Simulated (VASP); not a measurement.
# Ta5C4 in VASP: relaxation of the atoms with PBE

Aim: the relaxation of the atoms of Ta5C4 with PBE.

All numbers are computed with VASP 6.6.1; they aren't measurements. Logs are shortened: lines on timing, memory, paths and dates and some standing lists are left out, and cuts for length are marked.

**1. The cell of the first run**

The cell holds a slab with vacuum, 9 atoms: a = 3.164 Å, b = 3.164 Å, c = 25.335 Å, α = 90.00°, β = 90.00°, γ = 120.00°.

**2. Relaxation of the atoms, PBE**

INCAR reads:

```
PREC     = Accurate       # precision mode
ENCUT    = 520            # plane-wave cutoff, eV
EDIFF    = 1E-7           # SCF threshold, eV
ISMEAR   = 0              # smearing method
SIGMA    = 0.1            # smearing width, eV
LREAL    = F              # projectors in reciprocal space
LASPH    = T              # aspherical terms in the spheres
NELM     = 120            # most SCF steps
ALGO     = Normal         # electronic algorithm
ISIF     = 2              # what is computed and relaxed
LWAVE    = F              # write WAVECAR
LCHARG   = F              # write CHGCAR
LDIPOL   = T            
IDIPOL   = 3            
DIPOL    = 0.5 0.5 0.500
GGA      = PE             # functional
IBRION   = 2              # ionic algorithm
NSW      = 80             # ionic steps
EDIFFG   = -0.02          # ionic threshold
GGA_COMPAT= F            
NELMIN   = 4            
NELMDL   = -8
```

KPOINTS reads:

```
Automatic mesh
0
Gamma
  12 12 1
```

POSCAR reads:

```
Ta5C4
1.0
    3.1644852889      0.0000000000      0.0000000000
   -1.5822426445      2.7405246501      0.0000000000
    0.0000000000      0.0000000000     25.3351656753
Ta C
5 4
Direct
    0.6666666667      0.3333333333      0.2960312199
    0.3333333333      0.6666666667      0.3980156099
    0.0000000000      0.0000000000      0.5000000000
    0.6666666667      0.3333333333      0.6019843901
    0.3333333333      0.6666666667      0.7039687801
    0.0000000000      0.0000000000      0.3470234149
    0.6666666667      0.3333333333      0.4490078050
    0.3333333333      0.6666666667      0.5509921950
    0.0000000000      0.0000000000      0.6529765851
```

Potentials or basis: VASP PAW PBE potentials, release 64 (Ta_pv, C).

Launch:

```bash
> cat potpaw_PBE.64/Ta_pv/POTCAR potpaw_PBE.64/C/POTCAR > POTCAR
> mpirun -np 1 vasp_std > vasp.out
```

OUTCAR:

```text
PREC = Accurate
   ENCUT = 520
   EDIFF = 1E-7
   ISMEAR = 0
   LREAL = F
   LASPH = T
   NELM = 120
   ISIF = 2
   GGA = PE
   IBRION = 2
   NSW = 80
   EDIFFG = -0.02
   NELMIN = 4
   NELMDL = -8

 ion  position               nearest neighbor table
   1  0.667  0.333  0.296-   6 2.24   6 2.24   6 2.24   2 3.16   2 3.16   2 3.16
   2  0.333  0.667  0.398-   6 2.24   6 2.24   6 2.24   7 2.24   7 2.24   7 2.24   1 3.16   1 3.16
                             1 3.16   3 3.16   3 3.16   3 3.16
   3  0.000  0.000  0.500-   7 2.24   8 2.24   7 2.24   8 2.24   7 2.24   8 2.24   2 3.16   4 3.16
                             2 3.16   4 3.16   4 3.16   2 3.16
   4  0.667  0.333  0.602-   9 2.24   9 2.24   9 2.24   8 2.24   8 2.24   8 2.24   5 3.16   5 3.16
                             5 3.16   3 3.16   3 3.16   3 3.16
   5  0.333  0.667  0.704-   9 2.24   9 2.24   9 2.24   4 3.16   4 3.16   4 3.16
   6  0.000  0.000  0.347-   1 2.24   2 2.24   1 2.24   2 2.24   1 2.24   2 2.24
   7  0.667  0.333  0.449-   3 2.24   3 2.24   3 2.24   2 2.24   2 2.24   2 2.24
   8  0.333  0.667  0.551-   3 2.24   3 2.24   3 2.24   4 2.24   4 2.24   4 2.24
   9  0.000  0.000  0.653-   4 2.24   5 2.24   4 2.24   5 2.24   4 2.24   5 2.24

  LATTYP: Found a hexagonal cell.
 ALAT       =     3.1644852889
 C/A-ratio  =     8.0060936811

  Lattice vectors:

 A1 = (   3.1644852889,   0.0000000000,   0.0000000000)
 A2 = (  -1.5822426445,   2.7405246501,   0.0000000000)
 A3 = (   0.0000000000,   0.0000000000,  25.3351656753)

Analysis of symmetry for initial positions (statically):
=====================================================================
 Subroutine PRICEL returns:
 Original cell was already a primitive cell.

 Routine SETGRP: Setting up the symmetry group for a
 hexagonal supercell.

 Subroutine GETGRP returns: Found 12 space group operations
 (whereof 12 operations were pure point group operations)
 out of a pool of 24 trial point group operations.

The static configuration has the point symmetry D_3d.

Analysis of symmetry for dynamics (positions and initial velocities):
=====================================================================
 Subroutine PRICEL returns:
 Original cell was already a primitive cell.

 Routine SETGRP: Setting up the symmetry group for a
 hexagonal supercell.

 Subroutine GETGRP returns: Found 12 space group operations
 (whereof 12 operations were pure point group operations)
 out of a pool of 24 trial point group operations.

The dynamic configuration has the point symmetry D_3d.

 Subroutine INISYM returns: Found 12 space group operations
 (whereof 12 operations are pure point group operations),
 and found     1 'primitive' translations

----------------------------------------------------------------------------------------

                                     Primitive cell

  volume of cell :     219.7154

  direct lattice vectors                    reciprocal lattice vectors
     3.164485289  0.000000000  0.000000000     0.316007157  0.182446817  0.000000000
    -1.582242644  2.740524650  0.000000000     0.000000000  0.364893634  0.000000000
     0.000000000  0.000000000 25.335165675     0.000000000  0.000000000  0.039470829

  length of vectors
     3.164485289  3.164485289 25.335165675     0.364893634  0.364893634  0.039470829

  position of ions in fractional coordinates (direct lattice)
     0.666666667  0.333333333  0.296031220
     0.333333333  0.666666667  0.398015610
     0.000000000  0.000000000  0.500000000
     0.666666667  0.333333333  0.601984390
     0.333333333  0.666666667  0.703968780
     0.000000000  0.000000000  0.347023415
     0.666666667  0.333333333  0.449007805
     0.333333333  0.666666667  0.550992195
     0.000000000  0.000000000  0.652976585

  ion indices of the primitive-cell ions
   primitive index   ion index
                 1           1
                 2           2
                 3           3
                 4           4
                 5           5
                 6           6
                 7           7
                 8           8
                 9           9

----------------------------------------------------------------------------------------

 KPOINTS: Automatic mesh

Automatic generation of k-mesh.
 Grid dimensions read from file:
 generate k-points for:   12   12    1

 Generating k-lattice:

  Cartesian coordinates                     Fractional coordinates (reciprocal lattice)
     0.026333930  0.015203901  0.000000000     0.083333333  0.000000000  0.000000000
     0.000000000  0.030407803  0.000000000     0.000000000  0.083333333  0.000000000
     0.000000000  0.000000000  0.039470829     0.000000000  0.000000000  1.000000000

  Length of vectors
     0.030407803  0.030407803  0.039470829

  Shift w.r.t. Gamma in fractional coordinates (k-lattice)
     0.000000000  0.000000000  0.000000000

 Subroutine IBZKPT returns following result:
 ===========================================

 Found     19 irreducible k-points:

 Following reciprocal coordinates:
            Coordinates               Weight
  0.000000  0.000000  0.000000      1.000000
  0.083333  0.000000  0.000000      6.000000
  0.166667  0.000000  0.000000      6.000000
  0.250000  0.000000  0.000000      6.000000
  0.333333  0.000000  0.000000      6.000000
  0.416667  0.000000  0.000000      6.000000
[... 11 lines left out ...]
  0.333333  0.250000  0.000000     12.000000
  0.333333  0.333333  0.000000      2.000000
   k-points           NKPTS =     19   k-points in BZ     NKDIM =     19   number of bands    NBANDS=     42
   number of dos      NEDOS =    301   number of ions     NIONS =      9
   total plane-waves  NPLWV = 110592
   dimension x,y,z NGX =    24 NGY =   24 NGZ =  192
   dimension x,y,z NGXF=    48 NGYF=   48 NGZF=  384
   ions per type =               5   4
   NGX,Y,Z   is equivalent  to a cutoff of  12.61, 12.61, 12.60 a.u.
   NGXF,Y,Z  is equivalent  to a cutoff of  25.22, 25.22, 25.20 a.u.
 SYSTEM =  unknown system
   PREC   = accura    normal or accurate (medium, high low for compatibility)
   ISTART =      0    job   : 0-new  1-cont  2-samecut
   ICHARG =      2    charge: 1-file 2-atom 10-const
   ISPIN  =      1    spin polarized calculation?
   LNONCOLLINEAR =      F non collinear calculations
   LSORBIT =      F    spin-orbit coupling
   LASPH  =      T    aspherical Exc in radial PAW
   ENCUT  =  520.0 eV  38.22 Ry    6.18 a.u.   5.88  5.88 47.11*2*pi/ulx,y,z
   NELM   =    120;   NELMIN=  4; NELMDL= -8     # of ELM steps
   EDIFF  = 0.1E-06   stopping-criterion for ELM
   LREAL  =      F    real-space projection
   EDIFFG = -.2E-01   stopping-criterion for IOM
   NSW    =     80    number of steps for IOM
   IBRION =      2    ionic relax: 0-MD 1-quasi-New 2-CG
   NFREE  =      1    steps in history (QN), initial steepest desc. (CG)
   ISIF   =      2    stress and relaxation
   ISYM   =      2    0-nonsym 1-usesym 2-fastsym
   POTIM  = 0.5000    time-step for ionic-motion
   TEBEG  =    0.0;   TEEND  =   0.0 temperature during run
   PSTRESS=    0.0 pullay stress
   NELECT =      71.0000    total number of electrons
   NUPDOWN=      -1.0000    fix difference up-down
   EMIN   =  10.00;   EMAX   =-10.00  energy-range for DOS
   EFERMI =   0.00;   METHOD = LEGACY
   ISMEAR =     0;   SIGMA  =   0.10  broadening in eV -4-tet -1-fermi 0-gaus
   EFERMI_NEDOS =   21; number of points for ismear=-14 and -15
   IALGO  =     38    algorithm
   IMIX   =      4    mixing-type and parameters
     AMIX     =   0.40;   BMIX     =  1.00
     AMIX_MAG =   1.60;   BMIX_MAG =  1.00
  volume/ion in A,a.u.               =      24.41       164.75
  Fermi-wavevector in a.u.,A,eV,Ry     =   1.123416  2.122949 17.171429  1.262064
  Thomas-Fermi vector in A             =   2.260082
   LORBIT       =      0    0 simple, 1 ext, 2 COOP (PROOUT), +10 PAW based schemes
   GGA     = PE    functional components
   LHFCALC =     F    Hartree Fock is set to
   AEXX    =    0.0000 exact exchange contribution
   IVDW    =     0    specifies the selected vdW correction
   LEPSILON=     F    determine dielectric tensor
   LRPA    =     F    only Hartree local field effects (RPA)
 conjugate gradient relaxation of ions
 non-spin polarized calculation
 Gauss-broadening in eV      SIGMA  =   0.10
  energy-cutoff  :      520.00
  volume of cell :      219.72
 maximum number of plane-waves:      5968
 NGX is ok and might be reduce to    24

--------------------------------------- Ionic step        1  -------------------------------------------

 number of electron      70.9999997 magnetization

 Free energy of the ion-electron system (eV)
  ---------------------------------------------------
  ext. energy  EPLUGINS =         0.00000000
  ---------------------------------------------------
  free energy    TOTEN  =       -98.20504387 eV

  energy without entropy =      -98.16756609  energy(sigma->0) =      -98.18630498

------------------------ aborting loop because EDIFF is reached ----------------------------------------

  FORCE on cell =-STRESS in cart. coord.  units (eV):
  Direction    XX          YY          ZZ          XY          YZ          ZX
  --------------------------------------------------------------------------------------
  -------------------------------------------------------------------------------------
  Total       -6.6419459     -6.6419459     -4.6535389      0.0000000      0.0000000     -0.0000000
  in kB      -48.4334466    -48.4334466    -33.9338697      0.0000000      0.0000000     -0.0000000
  external PRESSURE =     -43.6002543 kB  Pullay stress =       0.0000000 kB
[... 110 lines left out ...]
  FREE ENERGIE OF THE ION-ELECTRON SYSTEM (eV)
  ---------------------------------------------------
  free  energy   TOTEN  =       -98.5433413543 eV

  energy  without entropy=      -98.5249127754  energy(sigma->0) =      -98.53412706

[... ionic steps 4 to 8 ...]

--------------------------------------- Ionic step        9  -------------------------------------------

 number of electron      70.9999999 magnetization

------------------------ aborting loop because EDIFF is reached ----------------------------------------
[... 32 lines left out ...]
  FREE ENERGIE OF THE ION-ELECTRON SYSTEM (eV)
  ---------------------------------------------------
  free  energy   TOTEN  =       -98.5544729296 eV

  energy  without entropy=      -98.5393868769  energy(sigma->0) =      -98.54692990

 dipolmoment           0.000000      0.000000     -0.000000 electrons x Angstroem

--------------------------------------- Ionic step       10  -------------------------------------------

 number of electron      70.9999998 magnetization

------------------------ aborting loop because EDIFF is reached ----------------------------------------
[... 38 lines left out ...]
--------------------------------------- Ionic step       11  -------------------------------------------

 number of electron      70.9999998 magnetization

 dipolmoment           0.000000      0.000000      0.000000 electrons x Angstroem

 Free energy of the ion-electron system (eV)
  ---------------------------------------------------
  ext. energy  EPLUGINS =         0.00000000
  ---------------------------------------------------
  free energy    TOTEN  =       -98.55560288 eV

  energy without entropy =      -98.54014762  energy(sigma->0) =      -98.54787525

 E-fermi :   1.5501     XC(G=0):  -7.2122

 val. band max:        1.5490476427   @ k =   0.5000   0.0000   0.0000
 cond. band min:       1.5673416620   @ k =   0.4167   0.0000   0.0000
 fundamental gap:      0.0182940193
 Fermi energy:         1.5500727805

 k-point     1 :       0.0000    0.0000    0.0000
  band No.  band energies     occupation
      1     -34.3628      2.00000
      2     -33.9593      2.00000
      3     -33.9593      2.00000
      4     -33.9286      2.00000
      5     -33.8302      2.00000
      6     -33.4891      2.00000
[... 844 lines left out ...]
     41       3.9107      0.00000
     42       3.9107      0.00000

------------------------ aborting loop because EDIFF is reached ----------------------------------------

 vacuum level on the upper side and lower side of the slab       (xc-potential included)        -0.008        -0.008

  FORCE on cell =-STRESS in cart. coord.  units (eV):
  Direction    XX          YY          ZZ          XY          YZ          ZX
  --------------------------------------------------------------------------------------
  -------------------------------------------------------------------------------------
  Total       -2.1522811     -2.1522811     -0.0182801      0.0000000      0.0000000     -0.0000000
  in kB      -15.6945557    -15.6945557     -0.1332994      0.0000000      0.0000000     -0.0000000
  external PRESSURE =     -10.5074703 kB  Pullay stress =       0.0000000 kB
[... 24 lines left out ...]
  FREE ENERGIE OF THE ION-ELECTRON SYSTEM (eV)
  ---------------------------------------------------
  free  energy   TOTEN  =       -98.5556028810 eV

  energy  without entropy=      -98.5401476236  energy(sigma->0) =      -98.54787525

 reached required accuracy - stopping structural energy minimisation

 vacuum level on the upper side and lower side of the slab         6.267         6.267
```

Wall time 22 min (1 thread of Oxide Virtual Turin-like, shared host); peak memory 0.38 GiB.

Results:

```
Free energy                  : -98.5556 eV
Energy gained by relaxing    : 39.0 meV/atom
Ionic steps                  : 11
Largest force after relaxing : 0.012 eV/Å
Band gap on the k mesh       : zero (an odd number of electrons rules out a gap without spin polarisation)
```

Forces in eV/Å, atoms in the order of the input:
```
Ta   0.000  0.000 -0.004
Ta   0.000  0.000  0.012
Ta   0.000  0.000  0.000
Ta   0.000  0.000 -0.012
Ta   0.000  0.000  0.004
C    0.000  0.000 -0.008
C    0.000  0.000  0.002
C    0.000  0.000 -0.002
C    0.000  0.000  0.008
```

Step by step:
```tsv
step	energy change (eV)	largest force (eV/Å)	pressure (GPa)
1	0.0000	1.8112	-4.36
2	-0.3316	0.3752	-2.22
3	-0.3383	0.3778	-1.80
4	-0.3382	0.3478	-1.87
5	-0.3463	0.0891	-1.70
6	-0.3463	0.0914	-1.70
7	-0.3477	0.0706	-1.57
8	-0.3484	0.1048	-1.40
9	-0.3494	0.0675	-1.34
10	-0.3503	0.0582	-1.20
11	-0.3506	0.0120	-1.05
```

Final structure:
```yaml
crystal:
  lattice:
    - [3.16449, 0.00000, 0.00000]
    - [-1.58224, 2.74052, 0.00000]
    - [0.00000, 0.00000, 25.33517]
  atoms:
    - { symbol: Ta, position: [0.66667, 0.33333, 0.30118] }
    - { symbol: Ta, position: [0.33333, 0.66667, 0.39749] }
    - { symbol: Ta, position: [0.00000, 0.00000, 0.50000] }
    - { symbol: Ta, position: [0.66667, 0.33333, 0.60251] }
    - { symbol: Ta, position: [0.33333, 0.66667, 0.69882] }
    - { symbol: C, position: [0.00000, 0.00000, 0.34484] }
    - { symbol: C, position: [0.66667, 0.33333, 0.44937] }
    - { symbol: C, position: [0.33333, 0.66667, 0.55063] }
    - { symbol: C, position: [0.00000, 0.00000, 0.65516] }
```

Caveat: spin-orbit coupling is left out, which moves the levels of the heavy elements; an odd number of electrons without spin polarisation forces a metal; a magnetic or distorted state may lie lower.
